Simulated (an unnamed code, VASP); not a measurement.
**Sn4Se3S in VASP and in the unnamed code**

```xyz
8
Lattice="-0.0012 -4.2214 0.0024 -0.0033 2.1073 5.9626 -8.7800 -0.0042 0.0053" Properties=species:S:1:pos:R:3 pbc="T T T"
Sn    0.1255   -0.0019    1.5391
Sn   -4.2751   -0.0049    1.5350
Sn   -2.0644   -2.1126    4.4803
Sn   -6.3082   -2.1143    4.4505
Se   -0.1537   -0.0010    4.2779
Se   -2.3682   -2.1142    1.7412
Se   -6.7400   -2.1165    1.7205
S    -4.5741   -0.0034    4.1312
```

Change from the starting cell: cell x1, atoms moved at random (sigma 0.15 Å) and cell strained at random (1.5 %), then relaxed without symmetry.

Alike in both runs: functional PBE; k mesh 4 × 4 × 2; occupations gaussian, width 0.1 eV; no spin polarisation.

The unnamed code relaxed the structure, and its values are those at the end. VASP's run is a single point on that final structure, the one shown.

|  | VASP | unnamed code |
| --- | --- | --- |
| version | VASP 6.6.1 | unnamed code |
| potentials or method | VASP PAW PBE potentials, release 64 (Sn_d, Se, S) | scalar-relativistic, plane waves, PAW |
| plane-wave cutoff (eV) | 520 | 420 |
| valence electrons in the cell | 80 | 110 |

VASP gave:

```
gap on the k mesh at the Fermi level (eV) : 0.75
least direct gap on the mesh (eV)         : 1.07
pressure (GPa)                            : 0.0
rms of the force components (eV/Å)        : 0.006
```

**Question.** Which values does the unnamed code return?

**Answer.** gap on the k mesh at the Fermi level (eV): 0.76; least direct gap on the mesh (eV): 1.08; pressure (GPa): 0.0; rms of the force components (eV/Å): 0.005.

With one functional, cell and mesh, what is left measures potentials, basis and numerics. VASP's potentials hold 80 valence electrons a cell and the unnamed code's 110, so a difference there can come from the potentials and not from the codes.

How long it took:

|  | VASP | unnamed code |
| --- | --- | --- |
| wall time | not given | 59 s |
| run on | 1 core | 4 threads |
| processor | Intel Xeon Platinum 8488C (Sapphire Rapids) | Arm Neoverse V2 |
| launch command | `mpirun -np 1 vasp_std > vasp.out` | `dft run input.yaml --threads 4 --pin off --max-ram 8192MiB --backend cpu --events-out ev --progress --plain --runs-dir out` |

Each run was timed once on a shared host, so it is rough. The unnamed code's time covers its whole relaxation, of 8 steps. The unnamed code was a development build.
